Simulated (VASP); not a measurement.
# ZnO (Fdd2) in VASP: further runs

The runs below take ZnO through relaxation of cell and atoms, single point, with PBE.

Program: VASP 6.6.1. These are calculated values, not measurements. Logs are shortened: lines on timing, memory, paths and dates and some standing lists are left out, and cuts for length are marked.

### 1 The cell of the first run

Symmetry: Fdd2, No. 43, orthorhombic system. The conventional cell has a = 3.003 Å, b = 5.900 Å, c = 10.118 Å, α = 90.00°, β = 90.00°, γ = 90.00°. Within 2.7 Å of Zn (site symmetry 2) lie 4 O at 2.02 to 2.04 Å. O (site symmetry 2) has 4 Zn at 2.02 to 2.04 Å within 2.7 Å.

### 2 Relaxation of cell and atoms, PBE

INCAR reads:

```
PREC = Accurate ; ENCUT = 600
EDIFF = 1E-6 ; ISMEAR = 0
SIGMA = 0.02 ; LREAL = F
LASPH = T ; NELM = 100
ALGO = Normal ; ISIF = 3
LWAVE = F ; LCHARG = F
GGA = PE ; IBRION = 2
NSW = 100 ; EDIFFG = -0.01
```

KPOINTS reads:

```
regular mesh
0
Gamma
  14 14 14
```

POSCAR reads:

```
ZnO
1.0
    0.0000000000      2.9500411571      5.0589405534
    1.5013353510      0.0000000000      5.0589405534
    1.5013353510      2.9500411571      0.0000000000
Zn O
2 2
Direct
    0.8179438746      0.8179438746      0.1820561254
    0.0679438746      0.0679438746      0.4320561254
    0.1820561254      0.1820561254      0.8179438746
    0.4320561254      0.4320561254      0.0679438746
```

Potentials or basis: VASP PAW PBE potentials, release 64 (Zn, O).

Launch:

```bash
cat potpaw_PBE.64/Zn/POTCAR potpaw_PBE.64/O/POTCAR > POTCAR
mpirun -np 1 vasp_std > vasp.out
```

OUTCAR:

```text
PREC = Accurate
   ENCUT = 600
   EDIFF = 1E-6
   ISMEAR = 0
   LREAL = F
   LASPH = T
   NELM = 100
   ISIF = 3
   GGA = PE
   IBRION = 2
   NSW = 100
   EDIFFG = -0.01

 ion  position               nearest neighbor table
   1  0.818  0.818  0.182-   4 2.02   4 2.02   3 2.04   3 2.04   2 3.02   2 3.02   2 3.02   2 3.02

   2  0.068  0.068  0.432-   3 2.02   3 2.02   4 2.04   4 2.04   1 3.02   1 3.02   1 3.02   1 3.02

   3  0.182  0.182  0.818-   2 2.02   2 2.02   1 2.04   1 2.04
   4  0.432  0.432  0.068-   1 2.02   1 2.02   2 2.04   2 2.04

  LATTYP: Found a face centered orthorhombic cell.
 ALAT       =     3.0026707020
 B/A-ratio  =     1.9649448440
 C/A-ratio  =     3.3696272788

  Lattice vectors:

 A1 = (   0.0000000000,   2.9500411571,   5.0589405534)
 A2 = (   1.5013353510,   0.0000000000,   5.0589405534)
 A3 = (   1.5013353510,   2.9500411571,   0.0000000000)

Analysis of symmetry for initial positions (statically):
=====================================================================
 Subroutine PRICEL returns:
 Original cell was already a primitive cell.

 Routine SETGRP: Setting up the symmetry group for a
 face centered orthorhombic supercell.

 Subroutine GETGRP returns: Found  4 space group operations
 (whereof  2 operations were pure point group operations)
 out of a pool of  8 trial point group operations.

The static configuration has the point symmetry C_2 .
 The point group associated with its full space group is C_2v.

Analysis of symmetry for dynamics (positions and initial velocities):
=====================================================================
 Subroutine PRICEL returns:
 Original cell was already a primitive cell.

 Routine SETGRP: Setting up the symmetry group for a
 face centered orthorhombic supercell.

 Subroutine GETGRP returns: Found  4 space group operations
 (whereof  2 operations were pure point group operations)
 out of a pool of  8 trial point group operations.

The dynamic configuration has the point symmetry C_2 .
 The point group associated with its full space group is C_2v.

 Subroutine INISYM returns: Found  4 space group operations
 (whereof  2 operations are pure point group operations),
 and found     1 'primitive' translations

----------------------------------------------------------------------------------------

                                     Primitive cell

  volume of cell :      44.8121

  direct lattice vectors                    reciprocal lattice vectors
     0.000000000  2.950041157  5.058940553    -0.333036853  0.169489161  0.098834923
     1.501335351  0.000000000  5.058940553     0.333036853 -0.169489161  0.098834923
     1.501335351  2.950041157  0.000000000     0.333036853  0.169489161 -0.098834923

  length of vectors
     5.856246439  5.277015005  3.310098286     0.386533909  0.386533909  0.386533909

  position of ions in fractional coordinates (direct lattice)
     0.817943875  0.817943875  0.182056125
     0.067943875  0.067943875  0.432056125
     0.182056125  0.182056125  0.817943875
     0.432056125  0.432056125  0.067943875

  ion indices of the primitive-cell ions
   primitive index   ion index
                 1           1
                 2           2
                 3           3
                 4           4

----------------------------------------------------------------------------------------

 KPOINTS: regular mesh

Automatic generation of k-mesh.
 Grid dimensions read from file:
 generate k-points for:   14   14   14

 Generating k-lattice:

  Cartesian coordinates                     Fractional coordinates (reciprocal lattice)
    -0.023788347  0.012106369  0.007059637     0.071428571  0.000000000  0.000000000
     0.023788347 -0.012106369  0.007059637     0.000000000  0.071428571  0.000000000
     0.023788347  0.012106369 -0.007059637     0.000000000  0.000000000  0.071428571

  Length of vectors
     0.027609565  0.027609565  0.027609565

  Shift w.r.t. Gamma in fractional coordinates (k-lattice)
     0.000000000  0.000000000  0.000000000

 Subroutine IBZKPT returns following result:
 ===========================================

 Found    428 irreducible k-points:

 Following reciprocal coordinates:
            Coordinates               Weight
  0.000000  0.000000  0.000000      1.000000
  0.071429  0.000000  0.000000      8.000000
  0.142857  0.000000  0.000000      8.000000
  0.214286  0.000000  0.000000      8.000000
  0.285714  0.000000  0.000000      8.000000
  0.357143 -0.000000  0.000000      8.000000
[... 16 lines left out ...]
  0.214286  0.142857  0.000000      8.000000
  0.285714  0.142857  0.000000      8.000000
 [... further k-points ...]
   k-points           NKPTS =    428   k-points in BZ     NKDIM =    428   number of bands    NBANDS=     22
   number of dos      NEDOS =    301   number of ions     NIONS =      4
   total plane-waves  NPLWV =  56448
   dimension x,y,z NGX =    48 NGY =   42 NGZ =   28
   dimension x,y,z NGXF=    96 NGYF=   84 NGZF=   56
   ions per type =               2   2
   NGX,Y,Z   is equivalent  to a cutoff of  13.63, 13.23, 14.06 a.u.
   NGXF,Y,Z  is equivalent  to a cutoff of  27.25, 26.46, 28.13 a.u.
 SYSTEM =  unknown system
   PREC   = accura    normal or accurate (medium, high low for compatibility)
   ISTART =      0    job   : 0-new  1-cont  2-samecut
   ICHARG =      2    charge: 1-file 2-atom 10-const
   ISPIN  =      1    spin polarized calculation?
   LNONCOLLINEAR =      F non collinear calculations
   LSORBIT =      F    spin-orbit coupling
   LASPH  =      T    aspherical Exc in radial PAW
   ENCUT  =  600.0 eV  44.10 Ry    6.64 a.u.  11.70 10.54  6.61*2*pi/ulx,y,z
   NELM   =    100;   NELMIN=  2; NELMDL= -5     # of ELM steps
   EDIFF  = 0.1E-05   stopping-criterion for ELM
   LREAL  =      F    real-space projection
   EDIFFG = -.1E-01   stopping-criterion for IOM
   NSW    =    100    number of steps for IOM
   IBRION =      2    ionic relax: 0-MD 1-quasi-New 2-CG
   NFREE  =      1    steps in history (QN), initial steepest desc. (CG)
   ISIF   =      3    stress and relaxation
   ISYM   =      2    0-nonsym 1-usesym 2-fastsym
   POTIM  = 0.5000    time-step for ionic-motion
   TEBEG  =    0.0;   TEEND  =   0.0 temperature during run
   PSTRESS=    0.0 pullay stress
   NELECT =      36.0000    total number of electrons
   NUPDOWN=      -1.0000    fix difference up-down
   EMIN   =  10.00;   EMAX   =-10.00  energy-range for DOS
   EFERMI =   0.00;   METHOD = LEGACY
   ISMEAR =     0;   SIGMA  =   0.02  broadening in eV -4-tet -1-fermi 0-gaus
   EFERMI_NEDOS =   21; number of points for ismear=-14 and -15
   IALGO  =     38    algorithm
   IMIX   =      4    mixing-type and parameters
     AMIX     =   0.40;   BMIX     =  1.00
     AMIX_MAG =   1.60;   BMIX_MAG =  1.00
  volume/ion in A,a.u.               =      11.20        75.60
  Fermi-wavevector in a.u.,A,eV,Ry     =   1.521869  2.875915 31.512244  2.316085
  Thomas-Fermi vector in A             =   2.630525
   LORBIT       =      0    0 simple, 1 ext, 2 COOP (PROOUT), +10 PAW based schemes
   GGA     = PE    functional components
   LHFCALC =     F    Hartree Fock is set to
   AEXX    =    0.0000 exact exchange contribution
   IVDW    =     0    specifies the selected vdW correction
   LEPSILON=     F    determine dielectric tensor
   LRPA    =     F    only Hartree local field effects (RPA)
 conjugate gradient relaxation of ions
 non-spin polarized calculation
 Gauss-broadening in eV      SIGMA  =   0.02
  energy-cutoff  :      600.00
  volume of cell :       44.81
 maximum number of plane-waves:      1512
   NGX = 23   NGY = 21   NGZ = 13

--------------------------------------- Ionic step        1  -------------------------------------------

 number of electron      35.9999997 magnetization

 Free energy of the ion-electron system (eV)
  ---------------------------------------------------
  ext. energy  EPLUGINS =         0.00000000
  ---------------------------------------------------
  free energy    TOTEN  =       -17.30006817 eV

  energy without entropy =      -17.30006817  energy(sigma->0) =      -17.30006817

------------------------ aborting loop because EDIFF is reached ----------------------------------------

  FORCE on cell =-STRESS in cart. coord.  units (eV):
  Direction    XX          YY          ZZ          XY          YZ          ZX
  --------------------------------------------------------------------------------------
  -------------------------------------------------------------------------------------
  Total        0.2372232      0.1646072      0.2076555      0.0000000      0.0000000      0.0000000
  in kB        8.4814940      5.8852383      7.4243553      0.0000000      0.0000000      0.0000000
  external PRESSURE =       7.2636959 kB  Pullay stress =       0.0000000 kB

 VOLUME and BASIS-vectors are now :
 -----------------------------------------------------------------------------
  energy-cutoff  :      600.00
  volume of cell :       44.81
      direct lattice vectors                 reciprocal lattice vectors
     0.000000000  2.950041157  5.058940553    -0.333036853  0.169489161  0.098834923
     1.501335351  0.000000000  5.058940553     0.333036853 -0.169489161  0.098834923
     1.501335351  2.950041157  0.000000000     0.333036853  0.169489161 -0.098834923
[... 77 lines left out ...]
 POSITION                                       TOTAL-FORCE (eV/Angst)
 -----------------------------------------------------------------------------------
      1.50473      2.95467      8.29231        -0.000000      0.000000     -0.006825
      0.75236      1.47733      0.68888         0.000000      0.000000     -0.006825
      1.50473      2.95467      1.84559         0.000000      0.000000      0.006825
      0.75236      1.47733      4.38007        -0.000000      0.000000      0.006825
 -----------------------------------------------------------------------------------
    total drift:                               -0.000004     -0.000042     -0.000305

  FREE ENERGIE OF THE ION-ELECTRON SYSTEM (eV)
  ---------------------------------------------------
  free  energy   TOTEN  =       -17.3007347239 eV

  energy  without entropy=      -17.3007347239  energy(sigma->0) =      -17.30073472

--------------------------------------- Ionic step        4  -------------------------------------------

 number of electron      35.9999998 magnetization

 Free energy of the ion-electron system (eV)
  ---------------------------------------------------
  ext. energy  EPLUGINS =         0.00000000
  ---------------------------------------------------
  free energy    TOTEN  =       -17.30072682 eV

  energy without entropy =      -17.30072682  energy(sigma->0) =      -17.30072682

 E-fermi :   1.7667     XC(G=0): -11.3933

 val. band max:        1.5887984251   @ k =   0.0000   0.0000   0.0000
 cond. band min:       2.0635073522   @ k =   0.0000   0.0000   0.0000
 fundamental gap:      0.4747089271
 Fermi energy:         1.7666961206

 k-point     1 :       0.0000    0.0000    0.0000
  band No.  band energies     occupation
      1     -16.4205      2.00000
      2     -15.4273      2.00000
      3      -5.0893      2.00000
      4      -4.2573      2.00000
      5      -3.9007      2.00000
      6      -3.5863      2.00000
[... 14 lines left out ...]
     21       9.7283      0.00000
     22      14.2947      0.00000
[... 552 lines left out ...]
  band No.  band energies     occupation
      1     -16.1859      2.00000
      2     -15.4853      2.00000
      3      -4.7321      2.00000
      4      -4.2006      2.00000
      5      -3.9693      2.00000
      6      -3.7632      2.00000
[... 14 lines left out ...]
     21      10.1560      0.00000
     22      12.4915      0.00000

 [... further k-points ...]
[... 5 lines left out ...]
  --------------------------------------------------------------------------------------
  -------------------------------------------------------------------------------------
  Total        0.0226594      0.0191120     -0.0077102      0.0000000      0.0000000      0.0000000
  in kB        0.8060864      0.6798905     -0.2742823      0.0000000      0.0000000      0.0000000
  external PRESSURE =       0.4038982 kB  Pullay stress =       0.0000000 kB

 VOLUME and BASIS-vectors are now :
 -----------------------------------------------------------------------------
  energy-cutoff  :      600.00
  volume of cell :       45.04
      direct lattice vectors                 reciprocal lattice vectors
     0.000000000  2.954049341  5.067611646    -0.332386018  0.169259190  0.098665808
     1.504275068  0.000000000  5.067611646     0.332386018 -0.169259190  0.098665808
     1.504275068  2.954049341  0.000000000     0.332386018  0.169259190 -0.098665808

 POSITION                                       TOTAL-FORCE (eV/Angst)
 -----------------------------------------------------------------------------------
      1.50428      2.95405      8.29011         0.000000     -0.000000     -0.005677
      0.75214      1.47702      0.68869         0.000000      0.000000     -0.005677
      1.50428      2.95405      1.84512         0.000000      0.000000      0.005677
      0.75214      1.47702      4.37892         0.000000     -0.000000      0.005677
 -----------------------------------------------------------------------------------
    total drift:                               -0.000004     -0.000044     -0.000318

  FREE ENERGIE OF THE ION-ELECTRON SYSTEM (eV)
  ---------------------------------------------------
  free  energy   TOTEN  =       -17.3007268166 eV

  energy  without entropy=      -17.3007268166  energy(sigma->0) =      -17.30072682

 reached required accuracy - stopping structural energy minimisation
```

It took 18 min on 1 thread of Intel Xeon Platinum 8124M at 3.00GHz (Skylake/Cascade Lake), shared host; peak memory 0.58 GiB.

What came out:

* Free energy: -17.3007 eV
* Relaxed volume: 11.26 Å³/atom
* Relaxed cell: a = 5.866 Å, b = 5.286 Å, c = 3.315 Å, α = 82.58°, β = 63.33°, γ = 34.08°
* Space group after relaxing (to 0.05 Å): Fdd2 (No. 43)
* Energy gained by relaxing: 0.2 meV/atom
* Ionic steps: 4
* Pressure after relaxing: 0.0 GPa
* Largest force after relaxing: 0.006 eV/Å
* Band gap on the k mesh: 0.47 eV, direct

Forces on the atoms (eV/Å):
```
Zn   0.000  0.000 -0.006
Zn   0.000  0.000 -0.006
O    0.000  0.000  0.006
O    0.000  0.000  0.006
```

Step by step:
```tsv
step	energy change (eV)	largest force (eV/Å)	pressure (GPa)	volume (Å³)
1	0.0000	0.0019	0.73	44.81
2	-0.0006	0.0091	-0.26	45.14
3	-0.0007	0.0068	-0.11	45.07
4	-0.0007	0.0057	0.04	45.04
```

Final structure:
```yaml
crystal:
  lattice:
    - [0.00000, 2.95405, 5.06761]
    - [1.50428, 0.00000, 5.06761]
    - [1.50428, 2.95405, 0.00000]
  atoms:
    - { symbol: Zn, position: [0.81795, 0.81795, 0.18205] }
    - { symbol: Zn, position: [0.06795, 0.06795, 0.43205] }
    - { symbol: O, position: [0.18205, 0.18205, 0.81795] }
    - { symbol: O, position: [0.43205, 0.43205, 0.06795] }
```

Levels at points of the mesh, in eV from the valence-band top:
| k point | band 15 | band 16 | band 17 | band 18 | band 19 | band 20 | band 21 | band 22 |
| --- | --- | --- | --- | --- | --- | --- | --- | --- |
| (0.00, 0.00, 0.00) | -0.91 | -0.52 | -0.45 | 0.00 | 0.47 | 5.47 | 8.14 | 12.71 |
| (0.50, 0.00, 0.00) | -2.38 | -1.70 | -1.20 | -0.74 | 5.39 | 5.80 | 7.06 | 8.79 |
| (0.50, 0.50, 0.00) | -1.18 | -1.18 | -0.44 | -0.44 | 3.39 | 3.39 | 10.85 | 10.85 |
| (0.50, 0.00, 0.50) | -2.56 | -2.56 | -0.80 | -0.80 | 5.75 | 5.75 | 8.29 | 8.29 |
| (0.00, 0.50, 0.50) | -1.41 | -1.41 | -0.72 | -0.72 | 4.74 | 4.74 | 8.11 | 8.11 |

[end of part 1 of 2]
